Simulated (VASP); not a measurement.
# KBr (Fm-3m) in VASP: vibrations by perturbation theory with LDA

Aim: the vibrations by perturbation theory of KBr with LDA.

All numbers are computed with VASP 6.6.1; they aren't measurements. Logs are shortened: lines on timing, memory, paths and dates and some standing lists are left out, and cuts for length are marked.

### 1 The cell of the first run

It takes space group Fm-3m (No. 225, cubic). Conventional cell: a = 6.372 Å, b = 6.372 Å, c = 6.372 Å, α = 90.00°, β = 90.00°, γ = 90.00°. Within 4.2 Å of K (site symmetry m-3m) lie 6 Br at 3.19 Å. Br (site symmetry m-3m) has 6 K at 3.19 Å within 4.2 Å.

### 2 Vibrations by perturbation theory, LDA

Contents of INCAR:

```
SYSTEM = KBr
PREC = Accurate ; ENCUT = 500
EDIFF = 1E-8 ; ISMEAR = 0
SIGMA = 0.01 ; LREAL = .False.
LASPH = .True. ; NELM = 120
ALGO = Normal ; ISIF = 2
LWAVE = .False. ; LCHARG = .False.
GGA = CA ; IBRION = 8
NSW = 1 ; LEPSILON = .True.
GGA_COMPAT = .False.
```

Contents of KPOINTS:

```
regular mesh
0
Gamma
  6 6 6
  0 0 0
```

Contents of POSCAR:

```
KBr
1.0
    0.0000000000      3.1858006352      3.1858006352
    3.1858006352      0.0000000000      3.1858006352
    3.1858006352      3.1858006352      0.0000000000
K Br
1 1
Direct
    0.0000000000      0.0000000000      0.0000000000
    0.5000000000      0.5000000000      0.5000000000
```

Potentials or basis: VASP PAW LDA potentials, release 64 (K_sv, Br).

Run with:

```sh
$ cat potpaw_LDA.64/K_sv/POTCAR potpaw_LDA.64/Br/POTCAR > POTCAR
$ mpirun -np 1 vasp_std > vasp.out
```

OUTCAR:

```text
SYSTEM = KBr
   PREC = Accurate
   ENCUT = 500
   EDIFF = 1E-8
   ISMEAR = 0
   LREAL = .False.
   LASPH = .True.
   NELM = 120
   ISIF = 2
   GGA = CA
   IBRION = 8
   NSW = 1
   LEPSILON = .True.

 ion  position               nearest neighbor table
   1  0.000  0.000  0.000-   2 3.19   2 3.19   2 3.19   2 3.19   2 3.19   2 3.19
   2  0.500  0.500  0.500-   1 3.19   1 3.19   1 3.19   1 3.19   1 3.19   1 3.19

  LATTYP: Found a face centered cubic cell.
 ALAT       =     6.3716012704

  Lattice vectors:

 A1 = (   0.0000000000,   3.1858006352,   3.1858006352)
 A2 = (   3.1858006352,   0.0000000000,   3.1858006352)
 A3 = (   3.1858006352,   3.1858006352,   0.0000000000)

Analysis of symmetry for initial positions (statically):
=====================================================================
 Subroutine PRICEL returns:
 Original cell was already a primitive cell.

 Routine SETGRP: Setting up the symmetry group for a
 face centered cubic supercell.

 Subroutine GETGRP returns: Found 48 space group operations
 (whereof 48 operations were pure point group operations)
 out of a pool of 48 trial point group operations.

The static configuration has the point symmetry O_h .

Analysis of symmetry for dynamics (positions and initial velocities):
=====================================================================
 Subroutine PRICEL returns:
 Original cell was already a primitive cell.

 Routine SETGRP: Setting up the symmetry group for a
 face centered cubic supercell.

 Subroutine GETGRP returns: Found 48 space group operations
 (whereof 48 operations were pure point group operations)
 out of a pool of 48 trial point group operations.

The dynamic configuration has the point symmetry O_h .

 Subroutine INISYM returns: Found 48 space group operations
 (whereof 48 operations are pure point group operations),
 and found     1 'primitive' translations

----------------------------------------------------------------------------------------

                                     Primitive cell

  volume of cell :      64.6675

  direct lattice vectors                    reciprocal lattice vectors
     0.000000000  3.185800635  3.185800635    -0.156946419  0.156946419  0.156946419
     3.185800635  0.000000000  3.185800635     0.156946419 -0.156946419  0.156946419
     3.185800635  3.185800635  0.000000000     0.156946419  0.156946419 -0.156946419

  length of vectors
     4.505402465  4.505402465  4.505402465     0.271839171  0.271839171  0.271839171

  position of ions in fractional coordinates (direct lattice)
     0.000000000  0.000000000  0.000000000
     0.500000000  0.500000000  0.500000000

  ion indices of the primitive-cell ions
   primitive index   ion index
                 1           1
                 2           2

----------------------------------------------------------------------------------------

 KPOINTS: regular mesh

Automatic generation of k-mesh.
 Grid dimensions read from file:
 generate k-points for:    6    6    6

 Generating k-lattice:
[... 378 lines left out ...]
 ------------------------------------------------------

 Free energy of the ion-electron system (eV)
  ---------------------------------------------------
  ---------------------------------------------------
  free energy    TOTEN  =        -0.34825748 eV

  energy without entropy =       -0.34825748

------------------------ aborting loop because EDIFF is reached ----------------------------------------

--------------------------------------- Ionic step        2  -------------------------------------------

------------------------ aborting loop because EDIFF is reached ----------------------------------------

--------------------------------------- Ionic step        3  -------------------------------------------

------------------------ aborting loop because EDIFF is reached ----------------------------------------

 PIEZOELECTRIC TENSOR FIELD DIRECTION 3  (e Angst)
 -----------------------------------------------------------------------------
    -0.00008  0.00000  0.00000           (  0.00000  0.00000  0.00000)
     0.00000 -0.00008  0.00000           (  0.00000  0.00000  0.00000)
     0.00000  0.00000 -0.00105           (  0.00000  0.00000  0.00001)

 PIEZOELECTRIC TENSOR FIELD DIRECTION 3  (C/m^2)
 -----------------------------------------------------------------------------
    -0.00002  0.00000  0.00000
     0.00000 -0.00002  0.00000
     0.00000  0.00000 -0.00026

--------------------------------------- Ionic step        4  -------------------------------------------

------------------------ aborting loop because EDIFF is reached ----------------------------------------

[... ionic steps 5 to 6 ...]

--------------------------------------- Ionic step        7  -------------------------------------------

 Free energy of the ion-electron system (eV)
  ---------------------------------------------------
  ---------------------------------------------------
  free energy    TOTEN  =        -0.14371267 eV

  energy without entropy =       -0.14371267

------------------------ aborting loop because EDIFF is reached ----------------------------------------

 INTERNAL STRAIN TENSOR  FOR ION    2  DIRECTION 1   (eV/Angst):
 -----------------------------------------------------------------------------
     0.00877  0.00000  0.00000
    -0.00000 -0.00258  0.00000
    -0.00000  0.00000 -0.00258

 MACROSCOPIC STATIC DIELECTRIC TENSOR (including local field effects in DFT)
 ------------------------------------------------------
           2.762072     0.000000    -0.000000
           0.000000     2.762072    -0.000000
           0.000000     0.000000     2.762072
 ------------------------------------------------------

 PIEZOELECTRIC TENSOR (including local field effects)  for field in x, y, z        (e  Angst)
          XX          YY          ZZ          XY          YZ          ZX
  --------------------------------------------------------------------------------
  x     0.00000     0.00000     0.00000     0.00000     0.00000     0.00000
  y     0.00000     0.00000     0.00000     0.00000     0.00000     0.00000
  z     0.00000     0.00000     0.00000     0.00000     0.00000     0.00000

 PIEZOELECTRIC TENSOR (including local field effects)  for field in x, y, z        (C/m^2)
          XX          YY          ZZ          XY          YZ          ZX
  --------------------------------------------------------------------------------
  x     0.00000     0.00000     0.00000     0.00000     0.00000     0.00000
  y     0.00000     0.00000     0.00000     0.00000     0.00000     0.00000
  z     0.00000     0.00000     0.00000     0.00000     0.00000     0.00000

 BORN EFFECTIVE CHARGES (including local field effects) (in |e|, cummulative output)
 ---------------------------------------------------------------------------------
 ion    1
    1     1.10207     0.00000     0.00000
    2     0.00000     1.10207     0.00000
    3     0.00000     0.00000     1.10207
 ion    2
    1    -1.10207     0.00000     0.00000
    2     0.00000    -1.10207     0.00000
    3     0.00000     0.00000    -1.10207

 INTERNAL STRAIN TENSOR FOR ION    2 for displacements in x,y,z  (eV/Angst):
          X           Y           Z          XY          YZ          ZX
  --------------------------------------------------------------------------------
  x     0.00000     0.00000     0.00000     0.00000     0.00000     0.00000
  y     0.00000     0.00000     0.00000     0.00000     0.00000     0.00000
  z     0.00000     0.00000     0.00000     0.00000     0.00000     0.00000

 SECOND DERIVATIVES (NOT SYMMETRIZED)
 ------------------------------------
               1X          1Y          1Z          2X          2Y          2Z
  1X    -1.669724    0.000000    0.000000    1.669724    0.000000    0.000000
  1Y     0.000000   -1.669724    0.000000    0.000000    1.669724    0.000000
  1Z     0.000000    0.000000   -1.669724    0.000000    0.000000    1.669724
  2X     1.674069    0.000000    0.000000   -1.674069    0.000000    0.000000
  2Y     0.000000    1.674069    0.000000    0.000000   -1.674069    0.000000
  2Z     0.000000    0.000000    1.674069    0.000000    0.000000   -1.674069

 Eigenvectors and eigenvalues of the dynamical matrix
 ----------------------------------------------------

   1 f  =    3.944340 THz    24.783017 2PiTHz  131.569010 cm-1    16.312471 meV
             X         Y         Z           dx          dy          dz
      0.000000  0.000000  0.000000     0.738216   -0.340143   -0.101084
      3.185801  3.185801  3.185801    -0.517060    0.238242    0.070801
[... 21 lines left out ...]
   6 f/i=    0.002408 THz     0.015131 2PiTHz    0.080328 cm-1     0.009959 meV
             X         Y         Z           dx          dy          dz
      0.000000  0.000000  0.000000    -0.030983    0.360470    0.445224
      3.185801  3.185801  3.185801    -0.044236    0.514649    0.635654

--------------------------------------------------------------------------------------------------------

 MACROSCOPIC STATIC DIELECTRIC TENSOR IONIC CONTRIBUTION
 ------------------------------------------------------
           2.032789     0.000000     0.000000
           0.000000     2.032789     0.000000
           0.000000     0.000000     2.032789
 ------------------------------------------------------

 ELASTIC MODULI CONTR FROM IONIC RELAXATION (kBar)
 Direction    XX          YY          ZZ          XY          YZ          ZX
 --------------------------------------------------------------------------------
 XX           0.0000      0.0000      0.0000      0.0000      0.0000      0.0000
 YY           0.0000      0.0000      0.0000      0.0000      0.0000      0.0000
 ZZ           0.0000      0.0000      0.0000      0.0000      0.0000      0.0000
 XY           0.0000      0.0000      0.0000      0.0000      0.0000      0.0000
 YZ           0.0000      0.0000      0.0000      0.0000      0.0000      0.0000
 ZX           0.0000      0.0000      0.0000      0.0000      0.0000      0.0000
 --------------------------------------------------------------------------------

 PIEZOELECTRIC TENSOR IONIC CONTR  for field in x, y, z        (C/m^2)
          XX          YY          ZZ          XY          YZ          ZX
  --------------------------------------------------------------------------------
  x     0.00000     0.00000     0.00000     0.00000     0.00000     0.00000
  y     0.00000     0.00000     0.00000     0.00000     0.00000     0.00000
  z     0.00000     0.00000     0.00000     0.00000     0.00000     0.00000
```

Run time: 7.3 min. Hardware: 1 thread of Intel Xeon 8481C, shared host; peak memory 0.25 GiB.

Results:

| Item | Value |
| --- | --- |
| Electronic dielectric tensor (diagonal) | 2.76 |
| Born charges (mean of the diagonal) | K +1.10; Br -1.10 e |
| Highest phonon frequency at Γ, LO-TO splitting left out | 132 cm⁻¹ |

Phonon frequencies in cm⁻¹ (negative: imaginary):
| q point | frequencies |
| --- | --- |
| (0.000, 0.000, 0.000) | 0 0 0 132 132 132 |

Electronic dielectric tensor:
```
2.76 0.00 0.00
0.00 2.76 0.00
0.00 0.00 2.76
```

Born effective charge tensors (e):
atom 1, K
```
1.10 0.00 0.00
0.00 1.10 0.00
0.00 0.00 1.10
```
atom 2, Br
```
-1.10  0.00  0.00
 0.00 -1.10  0.00
 0.00  0.00 -1.10
```
